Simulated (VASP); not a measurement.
A run of VASP 6.6.1 is set up as follows.

The input POSCAR:

```
Ga4P3N
1.0
    6.1089082622     -1.8490871853     -0.0231741858
    6.1089082622      1.8490871853     -0.0231741858
   -1.1345741109      0.0000000000      6.2915929767
N P Ga
1 3 4
Direct
   -0.0010535768     -0.0010535768      0.0016892128
    0.5014910971      0.5014910971      0.4996244415
    0.7462566956      0.7462566956      0.2361302063
    0.2537228044      0.2537228044      0.7663144389
    0.4482820827      0.4482820827      0.8483458097
    0.9429904318      0.9429904318      0.2776974629
    0.1627836459      0.1627836459      0.0570315084
    0.6955268192      0.6955268192      0.5631669196
```

INCAR.step1

```
SYSTEM = Ga4P3N
ALGO = Normal ; EDIFF = 1E-4
ENCUT = 520 ; GGA = PE
ISMEAR = -1 ; LASPH = .TRUE.
LCHARG = .FALSE. ; LREAL = .FALSE.
LWAVE = .TRUE. ; NBANDS = 46
NELM = 100 ; PREC = Accurate
SIGMA = 0.02
```

INCAR.step2

```
SYSTEM = Ga4P3N
ALGO = Normal ; EDIFF = 1E-7
ENCUT = 520 ; ISIF = 2
ISMEAR = -1 ; ISTART = 1
LASPH = .TRUE. ; LCHARG = .FALSE.
LMIXTAU = .TRUE. ; LREAL = .FALSE.
LWAVE = .FALSE. ; METAGGA = R2SCAN
NBANDS = 46 ; NELM = 100
PREC = Accurate ; SIGMA = 0.02
```

Contents of KPOINTS:

```
k-points
0
G
  8 8 4
  0 0 0
```

Potentials or basis: VASP PAW PBE potentials, release 64 (N, P, Ga_d).

Run with:

```console
$ cat potpaw_PBE.64/N/POTCAR potpaw_PBE.64/P/POTCAR potpaw_PBE.64/Ga_d/POTCAR > POTCAR
$ cp INCAR.step1 INCAR
$ mpirun -np 1 vasp_std > vasp.out
$ cp INCAR.step2 INCAR
$ mpirun -np 1 vasp_std > vasp.out
```

Q: Predict the pressure.

A: 0.1 GPa.

Q: Predict the band gap on the k mesh.

A: 0.24 eV.

Stress tensor (GPa, compression positive):
```
 0.13  0.00 -0.01
 0.00 -0.02  0.00
-0.01  0.00  0.09
```

Caveat: semilocal functionals underestimate gaps, and a narrow one can read as zero; the PAW data sets were made with another functional, which shifts forces and pressure a little. A k mesh can miss the band edges.

The r2SCAN single point behind this (8 atoms in its input) needed 73 min (wall time) on one MPI rank of virtual AMD Turin. The host was shared, so the time is rough.
